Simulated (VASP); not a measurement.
# CoPtO2 (R-3m) in VASP: notebook

CoPtO2 is run at these levels: PBE; tasks: single point.

All numbers are computed with VASP 6.6.1; they aren't measurements. Logs are shortened: lines on timing, memory, paths and dates and some standing lists are left out, and cuts for length are marked.

## 1. The cell of the first run

It takes space group R-3m (No. 166, trigonal). The conventional cell has a = 2.783 Å, b = 2.783 Å, c = 17.691 Å, α = 90.00°, β = 90.00°, γ = 120.00°. Co (site symmetry -3m) has 6 O at 1.88 Å within 2.5 Å. Within 2.6 Å of Pt (site symmetry -3m) lie 2 O at 1.98 Å. O (site symmetry 3m) has 3 Co at 1.88 Å and 1 Pt at 1.98 Å and 3 O at 2.52 Å within 2.6 Å.

## 2. Single point, PBE (9.89 Å³/atom)

File INCAR:

```
SYSTEM = CoPtO2
PREC = Accurate ; ENCUT = 520
EDIFF = 1E-6 ; ISMEAR = 0
SIGMA = 0.1 ; LREAL = .FALSE.
LASPH = .TRUE. ; NELM = 100
ALGO = Normal ; ISIF = 2
LWAVE = .FALSE. ; LCHARG = .FALSE.
GGA = PE ; NBANDS = 24
```

File KPOINTS:

```
Automatic mesh
0
G
  18 18 18
  0 0 0
```

File POSCAR:

```
CoPtO2
1.0
    1.3914200590      0.8033367456      5.8969161588
   -1.3914200590      0.8033367456      5.8969161588
    0.0000000000     -1.6066734912      5.8969161588
Co Pt O
1 1 2
Direct
    0.5000000000      0.5000000000      0.5000000000
    0.0000000000      0.0000000000      0.0000000000
    0.8882300223      0.8882300223      0.8882300223
    0.1117699777      0.1117699777      0.1117699777
```

Potentials or basis: VASP PAW PBE potentials, release 64 (Co, Pt, O).

Run with:

```console
$ cat potpaw_PBE.64/Co/POTCAR potpaw_PBE.64/Pt/POTCAR potpaw_PBE.64/O/POTCAR > POTCAR
$ mpirun -np 1 vasp_std > vasp.out
```

OUTCAR:

```text
SYSTEM = CoPtO2
   PREC = Accurate
   ENCUT = 520
   EDIFF = 1E-6
   ISMEAR = 0
   LREAL = .FALSE.
   LASPH = .TRUE.
   NELM = 100
   ISIF = 2
   GGA = PE

 ion  position               nearest neighbor table
   1  0.500  0.500  0.500-   4 1.88   3 1.88   4 1.88   4 1.88   3 1.88   3 1.88
   2  0.000  0.000  0.000-   3 1.98   4 1.98
   3  0.888  0.888  0.888-   1 1.88   1 1.88   1 1.88   2 1.98
   4  0.112  0.112  0.112-   1 1.88   1 1.88   1 1.88   2 1.98

  LATTYP: Found a trigonal (rhomboedric) cell.
 ALAT       =     6.1118753171
 COS(alpha) =     0.8963432606

  Lattice vectors:

 A1 = (   1.3914200590,   0.8033367456,   5.8969161588)
 A2 = (  -1.3914200590,   0.8033367456,   5.8969161588)
 A3 = (   0.0000000000,  -1.6066734912,   5.8969161588)

Analysis of symmetry for initial positions (statically):
=====================================================================
 Subroutine PRICEL returns:
 Original cell was already a primitive cell.

 Routine SETGRP: Setting up the symmetry group for a
 trigonal (rhombohedral) supercell.

 Subroutine GETGRP returns: Found 12 space group operations
 (whereof 12 operations were pure point group operations)
 out of a pool of 12 trial point group operations.

The static configuration has the point symmetry D_3d.

Analysis of symmetry for dynamics (positions and initial velocities):
=====================================================================
 Subroutine PRICEL returns:
 Original cell was already a primitive cell.

 Routine SETGRP: Setting up the symmetry group for a
 trigonal (rhombohedral) supercell.

 Subroutine GETGRP returns: Found 12 space group operations
 (whereof 12 operations were pure point group operations)
 out of a pool of 12 trial point group operations.

The dynamic configuration has the point symmetry D_3d.

 Subroutine INISYM returns: Found 12 space group operations
 (whereof 12 operations are pure point group operations),
 and found     1 'primitive' translations

----------------------------------------------------------------------------------------

                                     Primitive cell

  volume of cell :      39.5487

  direct lattice vectors                    reciprocal lattice vectors
     1.391420059  0.803336746  5.896916159     0.359345114  0.207467998  0.056526721
    -1.391420059  0.803336746  5.896916159    -0.359345114  0.207467998  0.056526721
     0.000000000 -1.606673491  5.896916159     0.000000000 -0.414935997  0.056526721

  length of vectors
     6.111875317  6.111875317  6.111875317     0.418768613  0.418768613  0.418768613

  position of ions in fractional coordinates (direct lattice)
     0.500000000  0.500000000  0.500000000
     0.000000000  0.000000000  0.000000000
     0.888230022  0.888230022  0.888230022
     0.111769978  0.111769978  0.111769978

  ion indices of the primitive-cell ions
   primitive index   ion index
                 1           1
                 2           2
                 3           3
                 4           4

----------------------------------------------------------------------------------------

 KPOINTS: Automatic mesh

Automatic generation of k-mesh.
 Grid dimensions read from file:
 generate k-points for:   18   18   18

 Generating k-lattice:

  Cartesian coordinates                     Fractional coordinates (reciprocal lattice)
     0.019963617  0.011526000  0.003140373     0.055555556 -0.000000000  0.000000000
    -0.019963617  0.011526000  0.003140373    -0.000000000  0.055555556  0.000000000
     0.000000000 -0.023052000  0.003140373     0.000000000  0.000000000  0.055555556

  Length of vectors
     0.023264923  0.023264923  0.023264923

  Shift w.r.t. Gamma in fractional coordinates (k-lattice)
     0.000000000  0.000000000  0.000000000

 Subroutine IBZKPT returns following result:
 ===========================================

 Found    580 irreducible k-points:

 Following reciprocal coordinates:
            Coordinates               Weight
  0.000000  0.000000  0.000000      1.000000
[... 47 lines left out ...]
  band No.  band energies     occupation
      1     -12.6278      2.00000
      2     -10.6480      2.00000
      3      -0.7204      2.00000
      4       1.9526      2.00000
      5       2.5901      2.00000
      6       2.5901      2.00000
[... 16 lines left out ...]
     23      25.0618      0.00000
     24      27.0711      0.00000

 k-point     2 :       0.0556   -0.0000    0.0000
  band No.  band energies     occupation
      1     -12.5893      2.00000
      2     -10.6439      2.00000
      3      -0.6711      2.00000
      4       2.0470      2.00000
      5       2.4650      2.00000
      6       2.6079      2.00000
[... 16 lines left out ...]
     23      25.1689      0.00000
     24      26.6244      0.00000

 k-point     3 :       0.1111   -0.0000    0.0000
  band No.  band energies     occupation
      1     -12.4762      2.00000
      2     -10.6321      2.00000
      3      -0.5293      2.00000
      4       2.1727      2.00000
      5       2.3167      2.00000
      6       2.6593      2.00000
[... 16 lines left out ...]
     23      25.3265      0.00000
     24      25.6762      0.00000

 k-point     4 :       0.1667    0.0000    0.0000
  band No.  band energies     occupation
      1     -12.2972      2.00000
      2     -10.6158      2.00000
      3      -0.3129      2.00000
      4       1.8439      2.00000
      5       2.6793      2.00000
      6       2.7375      2.00000
[... 16 lines left out ...]
     23      24.6252      0.00000
     24      25.0465      0.00000

 k-point     5 :       0.2222    0.0000    0.0000
  band No.  band energies     occupation
      1     -12.0658      2.00000
      2     -10.5996      2.00000
      3      -0.0480      2.00000
      4       1.5419      2.00000
      5       2.8330      2.00000
      6       2.8966      2.00000
[... 451 lines left out ...]
 k-point    22 :      -0.3333    0.0556   -0.0000
  band No.  band energies     occupation
      1     -11.3967      2.00000
      2     -10.5806      2.00000
      3       0.5446      2.00000
      4       1.0025      2.00000
      5       2.1432      2.00000
      6       3.0287      2.00000
[... 16 lines left out ...]
     23      22.7946      0.00000
     24      24.1830      0.00000

 k-point    23 :      -0.2778    0.0556    0.0000
  band No.  band energies     occupation
      1     -11.6577      2.00000
      2     -10.5704      2.00000
      3       0.3385      2.00000
      4       1.1913      2.00000
      5       2.4292      2.00000
      6       2.9722      2.00000
[... 16 lines left out ...]
     23      22.8982      0.00000
     24      24.4939      0.00000

 k-point    24 :      -0.2222    0.0556    0.0000
  band No.  band energies     occupation
      1     -11.9237      2.00000
      2     -10.5776      2.00000
      3       0.0788      2.00000
      4       1.4067      2.00000
      5       2.7257      2.00000
      6       2.9629      2.00000
[... 16 lines left out ...]
     23      23.3480      0.00000
     24      23.8558      0.00000

 [... further k-points ...]
[... 5 lines left out ...]
  --------------------------------------------------------------------------------------
  -------------------------------------------------------------------------------------
  Total        4.0111649      4.0111649      4.1801088      0.0000000     -0.0000000     -0.0000000
  in kB      162.4983673    162.4983673    169.3425413      0.0000000     -0.0000000     -0.0000000
  external PRESSURE =     164.7797586 kB  Pullay stress =       0.0000000 kB

 VOLUME and BASIS-vectors are now :
 -----------------------------------------------------------------------------
  energy-cutoff  :      520.00
  volume of cell :       39.55
      direct lattice vectors                 reciprocal lattice vectors
     1.391420059  0.803336746  5.896916159     0.359345114  0.207467998  0.056526721
    -1.391420059  0.803336746  5.896916159    -0.359345114  0.207467998  0.056526721
     0.000000000 -1.606673491  5.896916159     0.000000000 -0.414935997  0.056526721

 POSITION                                       TOTAL-FORCE (eV/Angst)
 -----------------------------------------------------------------------------------
      0.00000      0.00000      8.84537         0.000000     -0.000000      0.000000
      0.00000      0.00000      0.00000         0.000000     -0.000000      0.000000
      0.00000      0.00000     15.71345         0.000000      0.000000      0.014476
      0.00000      0.00000      1.97729         0.000000     -0.000000     -0.014476
 -----------------------------------------------------------------------------------
    total drift:                               -0.000000     -0.000000      0.000000

  FREE ENERGIE OF THE ION-ELECTRON SYSTEM (eV)
  ---------------------------------------------------
  free  energy   TOTEN  =       -26.3309207051 eV

  energy  without entropy=      -26.3279751331  energy(sigma->0) =      -26.32944792
```

It took 32 min on 1 thread of Intel Xeon Platinum 8259CL at 2.50GHz (Skylake/Cascade Lake), shared host; peak memory 0.78 GiB.

Results:

```
Free energy            : -26.3309 eV
Pressure               : 16.5 GPa
Largest force          : 0.014 eV/Å
Band gap on the k mesh : zero (an odd number of electrons rules out a gap without spin polarisation)
```

Forces in eV/Å, atoms in the order of the input:
```
Co   0.000  0.000  0.000
Pt   0.000  0.000  0.000
O    0.000  0.000  0.014
O    0.000  0.000 -0.014
```

Levels at points of the mesh, in eV from the Fermi level:
| k point | band 14 | band 15 | band 16 | band 17 | band 18 | band 19 |
| --- | --- | --- | --- | --- | --- | --- |
| (0.00, 0.00, 0.00) | -1.71 | -1.70 | -1.70 | 1.88 | 1.88 | 2.94 |
| (0.50, 0.00, 0.00) | -1.08 | 0.09 | 1.08 | 1.30 | 1.41 | 2.46 |
| (0.50, 0.50, 0.00) | -1.10 | 0.09 | 0.20 | 1.77 | 2.36 | 2.45 |
| (0.50, 0.50, 0.50) | -1.02 | -0.77 | -0.77 | 1.41 | 1.41 | 4.14 |

Caveat: the cell stands under pressure; spin-orbit coupling is left out, which moves the levels of the heavy elements; an odd number of electrons without spin polarisation forces a metal; a magnetic or distorted state may lie lower; the run has no spin polarisation; semilocal functionals often make such compounds metallic where correlation or magnetic order opens a gap, which also shifts bond lengths.

## 3. Single point, PBE (10.20 Å³/atom)

This run uses another cell than the first one, of 10.20 Å³/atom.

File INCAR:

```
SYSTEM = CoPtO2
PREC = Accurate
ENCUT = 520
EDIFF = 1E-7
ISMEAR = 0
SIGMA = 0.1
LREAL = .FALSE.
LASPH = .TRUE.
NELM = 60
ALGO = Normal
ISIF = 2
LWAVE = .FALSE.
LCHARG = .FALSE.
GGA = PE
NBANDS = 24
```

File KPOINTS:

```
regular mesh
0
G
  18 18 18
  0 0 0
```

File POSCAR:

```
CoPtO2
1.0
    1.4095721050      0.8138168343      5.9294001569
   -1.4095721050      0.8138168343      5.9294001569
    0.0000000000     -1.6276336685      5.9294001569
Co Pt O
1 1 2
Direct
    0.5000000000      0.5000000000      0.5000000000
    0.0000000000      0.0000000000      0.0000000000
    0.8879221034      0.8879221034      0.8879221034
    0.1120778966      0.1120778966      0.1120778966
```

Potentials or basis: VASP PAW PBE potentials, release 64 (Co, Pt, O).

Run with:

```console
$ cat potpaw_PBE.64/Co/POTCAR potpaw_PBE.64/Pt/POTCAR potpaw_PBE.64/O/POTCAR > POTCAR
$ mpirun -np 1 vasp_std > vasp.out
```

Run time: 32 min. Hardware: 1 thread of Intel Xeon Platinum 8259CL at 2.50GHz (Skylake/Cascade Lake), shared host; peak memory 0.79 GiB.

It converged, with:

| Property | Result |
| --- | --- |
| Free energy | -26.4254 eV |
| Pressure | 7.6 GPa |
| Largest force | 0.019 eV/Å |
| Band gap on the k mesh | zero (an odd number of electrons rules out a gap without spin polarisation) |

Forces in eV/Å, atoms in the order of the input:
```
Co   0.000  0.000  0.000
Pt   0.000  0.000  0.000
O    0.000  0.000  0.019
O    0.000  0.000 -0.019
```

Stress tensor (GPa, compression positive):
```
7.40 0.00 0.00
0.00 7.40 0.00
0.00 0.00 7.94
```

Levels at points of the mesh, in eV from the Fermi level:
```tsv
k point	band 14	band 15	band 16	band 17	band 18	band 19
(0.00, 0.00, 0.00)	-1.62	-1.62	-1.57	1.86	1.86	2.83
(0.50, 0.00, 0.00)	-1.03	0.07	1.03	1.30	1.35	2.52
(0.50, 0.50, 0.00)	-1.06	0.07	0.17	1.74	2.26	2.52
(0.50, 0.50, 0.50)	-0.92	-0.73	-0.73	1.41	1.41	4.05
```

Caveat: the cell stands under pressure; spin-orbit coupling is left out, which moves the levels of the heavy elements; an odd number of electrons without spin polarisation forces a metal; a magnetic or distorted state may lie lower; the run has no spin polarisation; semilocal functionals often make such compounds metallic where correlation or magnetic order opens a gap, which also shifts bond lengths. With open d or f shells a metallic result of PBE can be an artefact of self-interaction; +U or a hybrid may open a gap.

## 4. Single point, PBE (10.83 Å³/atom)

This run uses another cell than the first one, of 10.83 Å³/atom.

File INCAR:

```
SYSTEM = CoPtO2
ALGO = Normal
EDIFF = 1E-6
ENCUT = 520
GGA = PE
ISIF = 2
ISMEAR = 0
LASPH = .True.
LCHARG = .False.
LREAL = .False.
LWAVE = .False.
NBANDS = 24
NELM = 80
PREC = Accurate
SIGMA = 0.1
```

File KPOINTS:

```
k-points
0
Gamma
  18 18 18
  0 0 0
```

File POSCAR:

```
CoPtO2
1.0
    1.4449287152      0.8342299827      5.9918095422
   -1.4449287152      0.8342299827      5.9918095422
    0.0000000000     -1.6684599654      5.9918095422
Co Pt O
1 1 2
Direct
    0.5000000000      0.5000000000      0.5000000000
    0.0000000000      0.0000000000      0.0000000000
    0.8874054287      0.8874054287      0.8874054287
    0.1125945713      0.1125945713      0.1125945713
```

Run with:

```console
$ cat potpaw_PBE.64/Co/POTCAR potpaw_PBE.64/Pt/POTCAR potpaw_PBE.64/O/POTCAR > POTCAR
$ mpirun -np 1 vasp_std > vasp.out
```

Run time: 30 min. Hardware: 1 thread of Intel Xeon Platinum 8259CL at 2.50GHz (Skylake/Cascade Lake), shared host; peak memory 0.83 GiB.

Results (log left out):

```yaml
Free_energy: -26.4321 eV
Pressure: -6.1 GPa
Largest_force: 0.020 eV/Å
Band_gap_on_the_k_mesh: zero (an odd number of electrons rules out a gap without spin polarisation)
```

Forces in eV/Å, atoms in the order of the input:
```
Co   0.000  0.000  0.000
Pt   0.000  0.000  0.000
O    0.000  0.000  0.020
O    0.000  0.000 -0.020
```

Stress tensor (GPa, compression positive):
```
-6.22  0.00  0.00
 0.00 -6.22  0.00
 0.00  0.00 -5.95
```

Levels at points of the mesh, in eV from the Fermi level:
```tsv
k point	band 12	band 13	band 14	band 15	band 16	band 17	band 18	band 19	band 20	band 21
(0.00, 0.00, 0.00)	-1.76	-1.76	-1.47	-1.47	-1.33	1.81	1.81	2.64	5.59	8.69
(0.50, 0.00, 0.00)	-1.28	-1.16	-0.94	0.03	0.93	1.26	1.28	2.64	6.75	9.87
(0.50, 0.50, 0.00)	-1.62	-1.15	-0.98	0.03	0.12	1.69	2.07	2.66	7.36	9.03
(0.50, 0.50, 0.50)	-1.68	-1.68	-0.76	-0.65	-0.65	1.40	1.40	3.92	4.50	8.65
```

Caveat: the cell stands under tension; spin-orbit coupling is left out, which moves the levels of the heavy elements; an odd number of electrons without spin polarisation forces a metal; a magnetic or distorted state may lie lower; the run has no spin polarisation; semilocal functionals often make such compounds metallic where correlation or magnetic order opens a gap, which also shifts bond lengths. Spin polarisation is off, so any magnetic state and its effect on volume and gap are missing.

## 5. Single point, PBE (11.15 Å³/atom)

This run uses another cell than the first one, of 11.15 Å³/atom.

File INCAR:

```
PREC = Accurate
ENCUT = 520
EDIFF = 1E-6
ISMEAR = 0
SIGMA = 0.1
LREAL = F
LASPH = T
NELM = 100
ALGO = Normal
ISIF = 2
LWAVE = F
LCHARG = F
GGA = PE
NBANDS = 24
```

File KPOINTS:

```
regular mesh
0
Gamma
  18 18 18
```

File POSCAR:

```
CoPtO2
1.0
    1.4622939807      0.8442558234      6.0207431480
   -1.4622939807      0.8442558234      6.0207431480
    0.0000000000     -1.6885116468      6.0207431480
Co Pt O
1 1 2
Direct
    0.5000000000      0.5000000000      0.5000000000
    0.0000000000      0.0000000000      0.0000000000
    0.8871668973      0.8871668973      0.8871668973
    0.1128331027      0.1128331027      0.1128331027
```

Run with:

```console
$ cat potpaw_PBE.64/Co/POTCAR potpaw_PBE.64/Pt/POTCAR potpaw_PBE.64/O/POTCAR > POTCAR
$ mpirun -np 1 vasp_std > vasp.out
```

Run time: 24 min. Hardware: 1 thread of Intel Xeon Platinum 8488C (Sapphire Rapids), shared host; peak memory 0.85 GiB.

Results (log left out):

```yaml
Free_energy: -26.3635 eV
Pressure: -11.4 GPa
Largest_force: 0.026 eV/Å
Band_gap_on_the_k_mesh: zero (an odd number of electrons rules out a gap without spin polarisation)
```

Forces on the atoms (eV/Å):
```
Co   0.000  0.000  0.000
Pt   0.000  0.000  0.000
O    0.000  0.000  0.026
O    0.000  0.000 -0.026
```

Stress tensor (GPa, compression positive):
```
-11.43   0.00   0.00
  0.00 -11.43   0.00
  0.00   0.00 -11.26
```

Levels at points of the mesh, in eV from the Fermi level:
| k point | band 12 | band 13 | band 14 | band 15 | band 16 | band 17 | band 18 | band 19 | band 20 | band 21 |
| --- | --- | --- | --- | --- | --- | --- | --- | --- | --- | --- |
| (0.00, 0.00, 0.00) | -1.67 | -1.67 | -1.39 | -1.39 | -1.22 | 1.78 | 1.78 | 2.56 | 5.60 | 8.52 |
| (0.50, 0.00, 0.00) | -1.22 | -1.10 | -0.90 | 0.02 | 0.89 | 1.22 | 1.27 | 2.70 | 6.54 | 9.78 |
| (0.50, 0.50, 0.00) | -1.49 | -1.09 | -0.94 | 0.02 | 0.10 | 1.66 | 1.98 | 2.72 | 7.14 | 9.01 |
| (0.50, 0.50, 0.50) | -1.58 | -1.58 | -0.69 | -0.61 | -0.61 | 1.39 | 1.39 | 3.86 | 4.47 | 8.59 |

Caveat: the cell stands under tension; spin-orbit coupling is left out, which moves the levels of the heavy elements; an odd number of electrons without spin polarisation forces a metal; a magnetic or distorted state may lie lower; the run has no spin polarisation; semilocal functionals often make such compounds metallic where correlation or magnetic order opens a gap, which also shifts bond lengths.

## 6. Summary

```csv
cell,gap on the mesh (eV),pressure (GPa),largest force (eV/Å)
"a = 6.112 Å, angles 26.3°, 4 atoms, atomic positions A",none,16.5,0.01
"a = 6.149 Å, angles 26.5°, 4 atoms, atomic positions B",none,7.6,0.02
"a = 6.220 Å, angles 26.9°, 4 atoms, atomic positions C",none,-6.1,0.02
"a = 6.253 Å, angles 27.0°, 4 atoms, atomic positions D",none,-11.4,0.03
```

Alike in all rows: task single point; level PBE; potentials or basis VASP PAW PBE potentials, release 64 (Co, Pt, O); no spin polarisation; k mesh 18 × 18 × 18; cutoff (eV) 520; smearing gaussian 0.1 eV.

Caveats: spin-orbit coupling is left out, which moves the levels of the heavy elements; an odd number of electrons without spin polarisation forces a metal; a magnetic or distorted state may lie lower; the run has no spin polarisation; semilocal functionals often make such compounds metallic where correlation or magnetic order opens a gap, which also shifts bond lengths; the cell stands under pressure (at least some runs); the cell stands under tension (at least some runs).

Total energies depend on the potentials used, so only differences within one code and one set of settings carry meaning.
